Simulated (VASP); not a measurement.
A run of VASP 6.6.1 is set up as follows.

Contents of POSCAR:

```
BaTiO3
1.0
    3.9555757424      0.0000000000      0.0000000000
    0.0000000000      3.9555757424      0.0000000000
    0.0000000000      0.0000000000      4.0455878065
Ba Ti O
1 1 3
Direct
    0.5000000000      0.5000000000      0.5719993980
    0.0000000000      0.0000000000      0.0719993980
    0.0000000000      0.5000000000      0.0719993980
    0.5000000000      0.0000000000      0.0719993980
    0.0000000000      0.0000000000      0.5719993980
```

Contents of INCAR.step1:

```
PREC = Accurate
ENCUT = 660
ISMEAR = 0
SIGMA = 0.01
LREAL = F
LASPH = T
NELM = 120
NBANDS = 28
GGA = PE
ALGO = Normal
EDIFF = 1E-5
LWAVE = T
LCHARG = F
GGA_COMPAT = F
```

Contents of INCAR.step2:

```
PREC = Accurate
ENCUT = 660
EDIFF = 1E-6
ISMEAR = 0
SIGMA = 0.01
LREAL = F
LASPH = T
NELM = 120
ALGO = Normal
ISIF = 2
LWAVE = F
LCHARG = F
METAGGA = R2SCAN
LMIXTAU = T
NBANDS = 28
ISTART = 1
GGA_COMPAT = F
```

Contents of KPOINTS:

```
Automatic mesh
0
Gamma
  8 8 8
```

Potentials or basis: VASP PAW PBE potentials, release 64 (Ba_sv, Ti_sv, O).

The run is started by

```console
$ cat potpaw_PBE.64/Ba_sv/POTCAR potpaw_PBE.64/Ti_sv/POTCAR potpaw_PBE.64/O/POTCAR > POTCAR
$ cp INCAR.step1 INCAR
$ mpirun -np 1 vasp_std > vasp.out
$ cp INCAR.step2 INCAR
$ mpirun -np 1 vasp_std > vasp.out
```

**Question.** Predict the band gap on the k mesh.

**Answer.** 2.12 eV (least direct gap 2.29 eV).

**Question.** What does it give for the pressure?

**Answer.** 3.2 GPa.

Stress tensor (GPa, compression positive):
```
4.75 0.00 0.00
0.00 4.75 0.00
0.00 0.00 0.03
```

Caveat: the cell differs from its parent crystal (atoms moved along the polar distortion); the cell stands under pressure; the PAW data sets were made with another functional, which shifts forces and pressure a little; spin-orbit coupling is left out, which moves the levels of the heavy elements. A k mesh can miss the band edges.

Cost: the r2SCAN single point behind this (5 atoms in its input) took 16 min on one MPI rank of virtual AMD Turin. The host was shared, so the time is rough.
